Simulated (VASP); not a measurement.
# Ag (P6_3/mmc) in VASP: a series of runs

Ag is run at these levels: r2SCAN; tasks: single point.

All numbers are computed with VASP 6.6.1; they aren't measurements. Logs are shortened: lines on timing, memory, paths and dates and some standing lists are left out, and cuts for length are marked.

### Step 1. The cell of the first run

Symmetry: P6_3/mmc, No. 194, hexagonal system. Conventional cell: a = 2.929 Å, b = 2.929 Å, c = 9.684 Å, α = 90.00°, β = 90.00°, γ = 120.00°. Ag (site symmetry -6m2) has 12 Ag at 2.93 to 2.95 Å within 3.9 Å. Within 3.9 Å of Ag (site symmetry -3m) lie 12 Ag at 2.93 to 2.95 Å.

This isn't the form of Ag at room conditions, which is fcc.

### Step 2. Single point, r2SCAN (17.98 Å³/atom)

Input file POSCAR:

```
Ag
1.0
    2.9285922440      0.0000000000      0.0000000000
   -1.4642961220      2.5362352806      0.0000000000
    0.0000000000      0.0000000000      9.6835050634
Ag
4
Direct
    0.3333333333      0.6666666667      0.2500000000
    0.6666666667      0.3333333333      0.7500000000
    1.0000000000      1.0000000000      1.0000000000
    1.0000000000      1.0000000000      0.5000000000
```

Input file INCAR.step1:

```
SYSTEM = Ag
  ALGO = Normal
  EDIFF = 1E-4
  ENCUT = 520
  GGA = PE
  ISMEAR = -1
  LASPH = .TRUE.
  LCHARG = .FALSE.
  LREAL = .FALSE.
  LWAVE = .TRUE.
  NBANDS = 30
  NELM = 60
  PREC = Accurate
  SIGMA = 0.1
```

Input file INCAR.step2:

```
SYSTEM = Ag
  ALGO = Normal
  EDIFF = 1E-7
  ENCUT = 520
  ISIF = 2
  ISMEAR = -1
  ISTART = 1
  LASPH = .TRUE.
  LCHARG = .FALSE.
  LMIXTAU = .TRUE.
  LREAL = .FALSE.
  LWAVE = .FALSE.
  METAGGA = R2SCAN
  NBANDS = 30
  NELM = 60
  PREC = Accurate
  SIGMA = 0.1
```

Input file KPOINTS:

```
k-points
0
G
  14 14 4
  0 0 0
```

Potentials or basis: VASP PAW PBE potentials, release 64 (Ag).

Command:

```console
$ cat potpaw_PBE.64/Ag/POTCAR > POTCAR
$ cp INCAR.step1 INCAR
$ mpirun -np 1 vasp_std > vasp.out
$ cp INCAR.step2 INCAR
$ mpirun -np 1 vasp_std > vasp.out
```

OUTCAR:

```text
SYSTEM = Ag
   EDIFF = 1E-7
   ENCUT = 520
   ISIF = 2
   ISMEAR = -1
   ISTART = 1
   LASPH = .TRUE.
   LREAL = .FALSE.
   METAGGA = R2SCAN
   NELM = 60
   PREC = Accurate

 ion  position               nearest neighbor table
   1  0.333  0.667  0.250-   3 2.95   4 2.95   3 2.95   4 2.95   3 2.95   4 2.95
   2  0.667  0.333  0.750-   3 2.95   4 2.95   3 2.95   4 2.95   3 2.95   4 2.95
   3  0.000  0.000  0.000-   1 2.95   2 2.95   1 2.95   2 2.95   2 2.95   1 2.95
   4  0.000  0.000  0.500-   1 2.95   2 2.95   1 2.95   2 2.95   2 2.95   1 2.95

  LATTYP: Found a hexagonal cell.
 ALAT       =     2.9285922440
 C/A-ratio  =     3.3065392027

  Lattice vectors:

 A1 = (   2.9285922440,   0.0000000000,   0.0000000000)
 A2 = (  -1.4642961220,   2.5362352806,   0.0000000000)
 A3 = (   0.0000000000,   0.0000000000,   9.6835050634)

Analysis of symmetry for initial positions (statically):
=====================================================================
 Subroutine PRICEL returns:
 Original cell was already a primitive cell.

 Routine SETGRP: Setting up the symmetry group for a
 hexagonal supercell.

 Subroutine GETGRP returns: Found 24 space group operations
 (whereof 12 operations were pure point group operations)
 out of a pool of 24 trial point group operations.

The static configuration has the point symmetry D_3d.
 The point group associated with its full space group is D_6h.

Analysis of symmetry for dynamics (positions and initial velocities):
=====================================================================
 Subroutine PRICEL returns:
 Original cell was already a primitive cell.

 Routine SETGRP: Setting up the symmetry group for a
 hexagonal supercell.

 Subroutine GETGRP returns: Found 24 space group operations
 (whereof 12 operations were pure point group operations)
 out of a pool of 24 trial point group operations.

The dynamic configuration has the point symmetry D_3d.
 The point group associated with its full space group is D_6h.

 Subroutine INISYM returns: Found 24 space group operations
 (whereof 12 operations are pure point group operations),
 and found     1 'primitive' translations

----------------------------------------------------------------------------------------

                                     Primitive cell

  volume of cell :      71.9252

  direct lattice vectors                    reciprocal lattice vectors
     2.928592244  0.000000000  0.000000000     0.341460988  0.197142593  0.000000000
    -1.464296122  2.536235281  0.000000000     0.000000000  0.394285186  0.000000000
     0.000000000  0.000000000  9.683505063     0.000000000  0.000000000  0.103268392

  length of vectors
     2.928592244  2.928592244  9.683505063     0.394285186  0.394285186  0.103268392

  position of ions in fractional coordinates (direct lattice)
     0.333333333  0.666666667  0.250000000
     0.666666667  0.333333333  0.750000000
     0.000000000  0.000000000  0.000000000
     0.000000000  0.000000000  0.500000000

  ion indices of the primitive-cell ions
   primitive index   ion index
                 1           1
                 2           2
                 3           3
                 4           4

----------------------------------------------------------------------------------------

 KPOINTS: k-points

Automatic generation of k-mesh.
 Grid dimensions read from file:
 generate k-points for:   14   14    4

 Generating k-lattice:

  Cartesian coordinates                     Fractional coordinates (reciprocal lattice)
     0.024390071  0.014081614  0.000000000     0.071428571  0.000000000  0.000000000
     0.000000000  0.028163228  0.000000000     0.000000000  0.071428571  0.000000000
     0.000000000  0.000000000  0.025817098     0.000000000  0.000000000  0.250000000

  Length of vectors
     0.028163228  0.028163228  0.025817098

  Shift w.r.t. Gamma in fractional coordinates (k-lattice)
     0.000000000  0.000000000  0.000000000

 Subroutine IBZKPT returns following result:
 ===========================================

 Found     72 irreducible k-points:

 Following reciprocal coordinates:
            Coordinates               Weight
  0.000000  0.000000  0.000000      1.000000
  0.071429 -0.000000  0.000000      6.000000
  0.142857 -0.000000  0.000000      6.000000
  0.214286 -0.000000  0.000000      6.000000
  0.285714 -0.000000  0.000000      6.000000
  0.357143 -0.000000  0.000000      6.000000
[... 16 lines left out ...]
  0.285714  0.285714  0.000000      6.000000
  0.357143  0.285714  0.000000      6.000000
 [... further k-points ...]
   k-points           NKPTS =     72   k-points in BZ     NKDIM =     72   number of bands    NBANDS=     30
   number of dos      NEDOS =    301   number of ions     NIONS =      4
   total plane-waves  NPLWV =  41472
   dimension x,y,z NGX =    24 NGY =   24 NGZ =   72
   dimension x,y,z NGXF=    48 NGYF=   48 NGZF=  144
   ions per type =               4
   NGX,Y,Z   is equivalent  to a cutoff of  13.62, 13.62, 12.36 a.u.
   NGXF,Y,Z  is equivalent  to a cutoff of  27.25, 27.25, 24.72 a.u.
 SYSTEM =  Ag
   PREC   = accura    normal or accurate (medium, high low for compatibility)
   ISTART =      1    job   : 0-new  1-cont  2-samecut
   ICHARG =      0    charge: 1-file 2-atom 10-const
   ISPIN  =      1    spin polarized calculation?
   LNONCOLLINEAR =      F non collinear calculations
   LSORBIT =      F    spin-orbit coupling
   LASPH  =      T    aspherical Exc in radial PAW
   ENCUT  =  520.0 eV  38.22 Ry    6.18 a.u.   5.45  5.45 18.00*2*pi/ulx,y,z
   NELM   =     60;   NELMIN=  2; NELMDL=  0     # of ELM steps
   EDIFF  = 0.1E-06   stopping-criterion for ELM
   LREAL  =      F    real-space projection
   EDIFFG = 0.1E-05   stopping-criterion for IOM
   NSW    =      0    number of steps for IOM
   IBRION =     -1    ionic relax: 0-MD 1-quasi-New 2-CG
   NFREE  =      0    steps in history (QN), initial steepest desc. (CG)
   ISIF   =      2    stress and relaxation
   ISYM   =      2    0-nonsym 1-usesym 2-fastsym
   POTIM  = 0.5000    time-step for ionic-motion
   TEBEG  =    0.0;   TEEND  =   0.0 temperature during run
   PSTRESS=    0.0 pullay stress
   NELECT =      44.0000    total number of electrons
   NUPDOWN=      -1.0000    fix difference up-down
   EMIN   =  10.00;   EMAX   =-10.00  energy-range for DOS
   EFERMI =   0.00;   METHOD = LEGACY
   ISMEAR =    -1;   SIGMA  =   0.10  broadening in eV -4-tet -1-fermi 0-gaus
   EFERMI_NEDOS =   21; number of points for ismear=-14 and -15
   IALGO  =     38    algorithm
   IMIX   =      4    mixing-type and parameters
     AMIX     =   0.40;   BMIX     =  1.00
     AMIX_MAG =   1.60;   BMIX_MAG =  1.00
  volume/ion in A,a.u.               =      17.98       121.34
  Fermi-wavevector in a.u.,A,eV,Ry     =   1.389735  2.626219 26.277800  1.931364
  Thomas-Fermi vector in A             =   2.513737
   LORBIT       =      0    0 simple, 1 ext, 2 COOP (PROOUT), +10 PAW based schemes
   METAGGA = R2SCAN    functional components
   LHFCALC =     F    Hartree Fock is set to
   AEXX    =    0.0000 exact exchange contribution
   IVDW    =     0    specifies the selected vdW correction
   LEPSILON=     F    determine dielectric tensor
   LRPA    =     F    only Hartree local field effects (RPA)
 non-spin polarized calculation
  energy-cutoff  :      520.00
  volume of cell :       71.93
 maximum number of plane-waves:      1992
 NGX is ok and might be reduce to    24

 number of electron      44.0000001 magnetization

 Free energy of the ion-electron system (eV)
  ---------------------------------------------------
  ext. energy  EPLUGINS =         0.00000000
  ---------------------------------------------------
  free energy    TOTEN  =       -85.40654945 eV

  energy without entropy =      -85.37013730  energy(sigma->0) =      -85.38834338

 E-fermi :   7.7026     XC(G=0): -12.5998

 val. band max:        7.5796880621   @ k =   0.4286   0.0714   0.2500
 cond. band min:       7.7175772995   @ k =   0.5000   0.0000   0.0000
 fundamental gap:      0.1378892374
 Fermi energy:         7.7026472740

 k-point     1 :       0.0000    0.0000    0.0000
  band No.  band energies     occupation
      1       0.1591      2.00000
      2       1.3109      2.00000
      3       1.4006      2.00000
      4       1.4026      2.00000
      5       2.7181      2.00000
      6       2.7636      2.00000
[... 22 lines left out ...]
     29      23.9663      0.00000
     30      24.8262      0.00000

 k-point     2 :       0.0714   -0.0000    0.0000
  band No.  band energies     occupation
      1       0.3008      2.00000
      2       1.3932      2.00000
      3       1.5209      2.00000
      4       1.5213      2.00000
      5       2.6974      2.00000
      6       2.7202      2.00000
[... 22 lines left out ...]
     29      23.8443      0.00000
     30      24.1523      0.00000

 k-point     3 :       0.1429   -0.0000    0.0000
  band No.  band energies     occupation
      1       0.7017      2.00000
      2       1.5967      2.00000
      3       1.8219      2.00000
      4       1.8260      2.00000
      5       2.4593      2.00000
      6       2.5984      2.00000
[... 22 lines left out ...]
     29      22.5731      0.00000
     30      22.6009      0.00000

 k-point     4 :       0.2143   -0.0000    0.0000
  band No.  band energies     occupation
      1       1.2457      2.00000
      2       1.7356      2.00000
      3       1.9891      2.00000
      4       2.0791      2.00000
      5       2.2371      2.00000
      6       2.3248      2.00000
[... 22 lines left out ...]
     29      20.2073      0.00000
     30      20.2904      0.00000

 k-point     5 :       0.2857   -0.0000    0.0000
  band No.  band energies     occupation
      1       1.5481      2.00000
      2       1.6582      2.00000
      3       1.7728      2.00000
      4       2.0244      2.00000
      5       2.1310      2.00000
      6       2.2189      2.00000
[... 22 lines left out ...]
     29      20.0467      0.00000
     30      20.1316      0.00000
[... 526 lines left out ...]
     29      15.3191      0.00000
     30      16.6155      0.00000

 k-point    22 :       0.3571    0.2143    0.0000
  band No.  band energies     occupation
      1       1.6623      2.00000
      2       1.7509      2.00000
      3       1.9100      2.00000
      4       2.1198      2.00000
      5       2.3096      2.00000
      6       2.3522      2.00000
[... 22 lines left out ...]
     29      15.9410      0.00000
     30      16.3031      0.00000

 k-point    23 :       0.2857    0.2857    0.0000
  band No.  band energies     occupation
      1       1.8698      2.00000
      2       1.8961      2.00000
      3       1.9272      2.00000
      4       2.1732      2.00000
      5       2.3100      2.00000
      6       2.3319      2.00000
[... 22 lines left out ...]
     29      14.4687      0.00000
     30      15.6246      0.00000

 k-point    24 :       0.3571    0.2857    0.0000
  band No.  band energies     occupation
      1       1.8601      2.00000
      2       1.9776      2.00000
      3       2.0564      2.00000
      4       2.1363      2.00000
      5       2.2011      2.00000
      6       2.2798      2.00000
[... 22 lines left out ...]
     29      14.3277      0.00000
     30      16.9837      0.00000

 [... further k-points ...]
[... 5 lines left out ...]
  --------------------------------------------------------------------------------------
  -------------------------------------------------------------------------------------
  Total       -1.3201378     -1.3201378     -1.8878048      0.0000000      0.0000000      0.0000000
  in kB      -29.4068707    -29.4068707    -42.0519986      0.0000000      0.0000000      0.0000000
  external PRESSURE =     -33.6219133 kB  Pullay stress =       0.0000000 kB

 VOLUME and BASIS-vectors are now :
 -----------------------------------------------------------------------------
  energy-cutoff  :      520.00
  volume of cell :       71.93
      direct lattice vectors                 reciprocal lattice vectors
     2.928592244  0.000000000  0.000000000     0.341460988  0.197142593  0.000000000
    -1.464296122  2.536235281  0.000000000     0.000000000  0.394285186  0.000000000
     0.000000000  0.000000000  9.683505063     0.000000000  0.000000000  0.103268392

 POSITION                                       TOTAL-FORCE (eV/Angst)
 -----------------------------------------------------------------------------------
     -0.00000      1.69082      2.42088        -0.000000      0.000000      0.000000
      1.46430      0.84541      7.26263         0.000000     -0.000000     -0.000000
      0.00000      0.00000      0.00000         0.000000      0.000000      0.000000
      0.00000      0.00000      4.84175         0.000000      0.000000      0.000000
 -----------------------------------------------------------------------------------
    total drift:                               -0.000000      0.000000      0.000000

  FREE ENERGIE OF THE ION-ELECTRON SYSTEM (eV)
  ---------------------------------------------------
  free  energy   TOTEN  =       -85.4065494539 eV

  energy  without entropy=      -85.3701372995  energy(sigma->0) =      -85.38834338
```

Run time: 3.5 min. Hardware: 1 thread of Intel Xeon 6975P-C (Granite Rapids), shared host; peak memory 0.28 GiB.

Results:

| Property | Result |
| --- | --- |
| Free energy | -85.4065 eV |
| Pressure | -3.4 GPa |
| Band gap on the k mesh | zero (bands 22 and 23 overlap by 6.26 eV) |

Caveat: the cell stands under tension; the PAW data sets were made with another functional, which shifts forces and pressure a little.

### Step 3. Single point, r2SCAN (18.67 Å³/atom)

This run uses another cell than the first one, of 18.67 Å³/atom.

Input file POSCAR:

```
Ag
1.0
    2.9656669677      0.0000000000      0.0000000000
   -1.4828334839      2.5683429332      0.0000000000
    0.0000000000      0.0000000000      9.8060940907
Ag
4
Direct
    0.3333333333      0.6666666667      0.2500000000
    0.6666666667      0.3333333333      0.7500000000
    1.0000000000      1.0000000000      1.0000000000
    1.0000000000      1.0000000000      0.5000000000
```

Input file INCAR.step1:

```
PREC     = Accurate       # precision mode
ENCUT    = 520            # plane-wave cutoff, eV
ISMEAR   = -1             # smearing method
SIGMA    = 0.1            # smearing width, eV
LREAL    = F              # projectors in reciprocal space
LASPH    = T              # aspherical terms in the spheres
NELM     = 100            # most SCF steps
NBANDS   = 30             # bands
GGA      = PE             # functional
ALGO     = Normal         # electronic algorithm
EDIFF    = 1E-4           # SCF threshold, eV
LWAVE    = T              # write WAVECAR
LCHARG   = F              # write CHGCAR
```

Input file INCAR.step2:

```
PREC     = Accurate       # precision mode
ENCUT    = 520            # plane-wave cutoff, eV
EDIFF    = 1E-6           # SCF threshold, eV
ISMEAR   = -1             # smearing method
SIGMA    = 0.1            # smearing width, eV
LREAL    = F              # projectors in reciprocal space
LASPH    = T              # aspherical terms in the spheres
NELM     = 100            # most SCF steps
ALGO     = Normal         # electronic algorithm
ISIF     = 2              # what is computed and relaxed
LWAVE    = F              # write WAVECAR
LCHARG   = T              # write CHGCAR
METAGGA  = R2SCAN         # meta-GGA
LMIXTAU  = T            
LELF     = T              # ELF
LVHAR    = T            
NBANDS   = 30             # bands
ISTART   = 1
```

Input file KPOINTS:

```
regular mesh
0
Gamma
  14 14 4
```

Potentials or basis: VASP PAW PBE potentials, release 64 (Ag).

Command:

```console
$ cat potpaw_PBE.64/Ag/POTCAR > POTCAR
$ cp INCAR.step1 INCAR
$ mpirun -np 1 vasp_std > vasp.out
$ cp INCAR.step2 INCAR
$ mpirun -np 1 vasp_std > vasp.out
```

OUTCAR:

```text
PREC = Accurate
   ENCUT = 520
   EDIFF = 1E-6
   ISMEAR = -1
   LREAL = F
   LASPH = T
   NELM = 100
   ISIF = 2
   METAGGA = R2SCAN
   ISTART = 1

 ion  position               nearest neighbor table
   1  0.333  0.667  0.250-   3 2.99   4 2.99   3 2.99   4 2.99   3 2.99   4 2.99
   2  0.667  0.333  0.750-   3 2.99   4 2.99   3 2.99   4 2.99   3 2.99   4 2.99
   3  0.000  0.000  0.000-   1 2.99   2 2.99   2 2.99   1 2.99   2 2.99   1 2.99
   4  0.000  0.000  0.500-   1 2.99   2 2.99   2 2.99   1 2.99   2 2.99   1 2.99

  LATTYP: Found a hexagonal cell.
 ALAT       =     2.9656669677
[... 987 lines left out ...]
 [... further k-points ...]
[... 5 lines left out ...]
  --------------------------------------------------------------------------------------
  -------------------------------------------------------------------------------------
  Total       -2.7164814     -2.7164814     -3.1990210      0.0000000     -0.0000000      0.0000000
  in kB      -58.2701148    -58.2701148    -68.6208701      0.0000000     -0.0000000      0.0000000
  external PRESSURE =     -61.7203666 kB  Pullay stress =       0.0000000 kB

 VOLUME and BASIS-vectors are now :
 -----------------------------------------------------------------------------
  energy-cutoff  :      520.00
  volume of cell :       74.69
      direct lattice vectors                 reciprocal lattice vectors
     2.965666968  0.000000000  0.000000000     0.337192278  0.194678052  0.000000000
    -1.482833484  2.568342933  0.000000000     0.000000000  0.389356105  0.000000000
     0.000000000  0.000000000  9.806094091     0.000000000  0.000000000  0.101977402

 POSITION                                       TOTAL-FORCE (eV/Angst)
 -----------------------------------------------------------------------------------
     -0.00000      1.71223      2.45152        -0.000000      0.000000     -0.000000
      1.48283      0.85611      7.35457         0.000000      0.000000      0.000000
      0.00000      0.00000      0.00000         0.000000      0.000000      0.000000
      0.00000      0.00000      4.90305         0.000000      0.000000      0.000000
 -----------------------------------------------------------------------------------
    total drift:                               -0.000000      0.000000     -0.000000

  FREE ENERGIE OF THE ION-ELECTRON SYSTEM (eV)
  ---------------------------------------------------
  free  energy   TOTEN  =       -85.3243226846 eV

  energy  without entropy=      -85.2877428239  energy(sigma->0) =      -85.30603275
```

OSZICAR.step1:

```text
N       E                     dE             d eps       ncg     rms          rms(c)
DAV:   1     0.288336026111E+03    0.28834E+03   -0.22635E+04  4328   0.143E+03
DAV:   2    -0.557955226695E+01   -0.29392E+03   -0.27840E+03  4488   0.326E+02
DAV:   3    -0.117083899491E+02   -0.61288E+01   -0.60952E+01  4964   0.532E+01
DAV:   4    -0.117363320758E+02   -0.27942E-01   -0.27937E-01  4686   0.351E+00
DAV:   5    -0.117366195900E+02   -0.28751E-03   -0.28751E-03  4956   0.386E-01    0.827E+00
DAV:   6    -0.108670871716E+02    0.86953E+00   -0.28055E+00  4632   0.135E+01    0.563E+00
DAV:   7    -0.108486002570E+02    0.18487E-01   -0.29965E-02  4752   0.108E+00    0.336E+00
DAV:   8    -0.108399378783E+02    0.86624E-02   -0.23919E-03  4752   0.361E-01    0.107E-01
DAV:   9    -0.108399613247E+02   -0.23446E-04   -0.54810E-05  3138   0.736E-02
   1 F= -.10839961E+02 E0= -.10820468E+02  d E =-.389863E-01
```

It took 3.4 min on 1 thread of Intel Xeon 6975P-C (Granite Rapids), shared host; peak memory 0.28 GiB.

Results:

| Item | Value |
| --- | --- |
| Free energy | -85.3243 eV |
| Pressure | -6.2 GPa |
| Band gap on the k mesh | zero (bands 22 and 23 overlap by 6.17 eV) |

Caveat: the cell stands under tension; the PAW data sets were made with another functional, which shifts forces and pressure a little.

(Continued in part 2 of 2.)

The gap in the log of VASP goes by the Fermi energy; the results here count the filled bands.